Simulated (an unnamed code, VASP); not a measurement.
# Mg3AsPb: VASP beside the unnamed code

File INCAR:

```
PREC = Accurate ; ENCUT = 600
EDIFF = 1E-6 ; ISMEAR = 0
SIGMA = 0.1 ; LREAL = F
LASPH = T ; NELM = 60
ALGO = Fast ; ISIF = 3
LWAVE = F ; LCHARG = F
GGA = PE ; IBRION = 2
NSW = 100 ; EDIFFG = -0.01
```

KPOINTS

```
Automatic mesh
0
Gamma
  8 8 8
```

File POSCAR:

```
Mg3AsPb
1.0
    5.0637416909      0.0000000000      0.0000000000
    0.0000000000      5.0637416909      0.0000000000
    0.0000000000      0.0000000000      5.0637416909
Mg As Pb
3 1 1
Direct
    0.5000000000      0.0000000000      0.0000000000
    0.0000000000      0.5000000000      0.0000000000
    0.0000000000      0.0000000000      0.5000000000
    0.0000000000      0.0000000000      0.0000000000
    0.5000000000      0.5000000000      0.5000000000
```

Input for the unnamed code:

```yaml
crystal:
  lattice:
    - [5.0637416909, 0.0, 0.0]
    - [0.0, 5.0637416909, 0.0]
    - [0.0, 0.0, 5.0637416909]
  atoms:
    - { symbol: Mg, position: [0.5, 0.0, 0.0] }
    - { symbol: Mg, position: [0.0, 0.5, 0.0] }
    - { symbol: Mg, position: [0.0, 0.0, 0.5] }
    - { symbol: As, position: [0.0, 0.0, 0.0] }
    - { symbol: Pb, position: [0.5, 0.5, 0.5] }
basis:
  ecutwfc: 420
kpoints:
  mp_grid: { grid: [8, 8, 8] }
hamiltonian:
  xc: pbe
scf:
  occupations: { method: gaussian, width: 0.1 }
output:
  forces: true
  stress: true
  eigenvalues: true
relax:
  adjacent_minimum: "off"
  f_tol: 0.01
  max_steps: 80
  cell: { stress_tol: 0.05 }
```

Alike in both runs: task relaxation of cell and atoms; functional PBE; k mesh 8 × 8 × 8; occupations gaussian, width 0.1 eV; no spin polarisation.

```csv
,VASP,unnamed code
version,VASP 6.6.1,unnamed code
potentials or method,"VASP PAW PBE potentials, release 64 (Mg, As, Pb_d)","scalar-relativistic, plane waves, PAW"
plane-wave cutoff (eV),600,420
valence electrons in the cell,25,59
```

The unnamed code gave:

* gap on the k mesh at the Fermi level, each at its own relaxed structure (eV): none
* relaxed volume (Å³/atom): 26.05
* relaxed length of the cell vector where the two differ most in proportion (Å): 5.069

Q: What did VASP give for the same quantities?

A: gap on the k mesh at the Fermi level, each at its own relaxed structure (eV): none; relaxed volume (Å³/atom): 26.06; relaxed length of the cell vector where the two differ most in proportion (Å): 5.070.

A gap of «none» marks a metal or a gap that the smearing closes. VASP's potentials hold 25 valence electrons a cell and the unnamed code's 59, so a difference there can come from the potentials and not from the codes.

Neither program's run includes spin-orbit coupling.

How long it took:

- unnamed code: 26 s of wall time on 1 thread of an Arm Neoverse V2, started by `dft run input.yaml --threads 1 --pin off --max-ram 2048MiB --backend cpu --events-out ev --progress --plain --runs-dir out`.

Each time is that of a single run on a shared host, so it is rough. The unnamed code's time covers its whole relaxation, of 3 steps. The unnamed code was a development build.
